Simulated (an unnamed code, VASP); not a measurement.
**NaC3 in VASP and in the unnamed code**

```xyz
8
Lattice="4.2539 0.0000 0.0000 -2.1270 3.6840 0.0000 0.0000 0.0000 3.3327" Properties=species:S:1:pos:R:3 pbc="T T T"
Na    0.0000    2.4560    1.6663
Na    2.1270    1.2280    1.6663
C    -1.4180    2.4560    0.0000
C     2.8360    0.0000    0.0000
C     0.7090    1.2280    0.0000
C     1.4180    2.4560    0.0000
C     1.4180    0.0000    0.0000
C    -0.7090    1.2280    0.0000
```

Alike in both runs: task relaxation of cell and atoms; functional PBE; k mesh 6 × 6 × 6; occupations gaussian, width 0.1 eV; no spin polarisation.

|  | VASP | unnamed code |
| --- | --- | --- |
| version | VASP 6.6.1 | unnamed code |
| potentials or method | VASP PAW PBE potentials, release 64 (Na_sv, C) | scalar-relativistic, plane waves, PAW |
| plane-wave cutoff (eV) | 1130 | 420 |
| valence electrons in the cell | 42 | 42 |

|  | VASP | unnamed code | unnamed code less VASP |
| --- | --- | --- | --- |
| gap on the k mesh at the Fermi level, each at its own relaxed structure (eV) | none | none | - |
| relaxed volume (Å³/atom) | 9.72 | 10.28 | +0.560 |
| relaxed length of the cell vector where the two differ most in proportion (Å) | 4.670 | 4.960 | +0.2909 |

A gap of «none» marks a metal or a gap that the smearing closes. One of these differences is far larger than is usual between the two programs; its cause wasn't traced.

Noted on VASP's run: the volume moved by over 15 %.

Cost of the runs:

|  | VASP | unnamed code |
| --- | --- | --- |
| wall time | not given | 57 s |
| run on | 1 core | 1 thread |
| processor | Intel Xeon Platinum 8259CL (Skylake/Cascade Lake) | Arm Neoverse V2 |
| launch command | `mpirun -np 1 vasp_std > vasp.out` | `dft run input.yaml --threads 1 --pin off --max-ram 2048MiB --backend cpu --events-out ev --progress --plain --runs-dir out` |

Each time is that of a single run on a host shared with other jobs, which can slow it. The unnamed code's time covers its whole relaxation, of 20 steps. The unnamed code was a development build. These times show the scale of the cost.
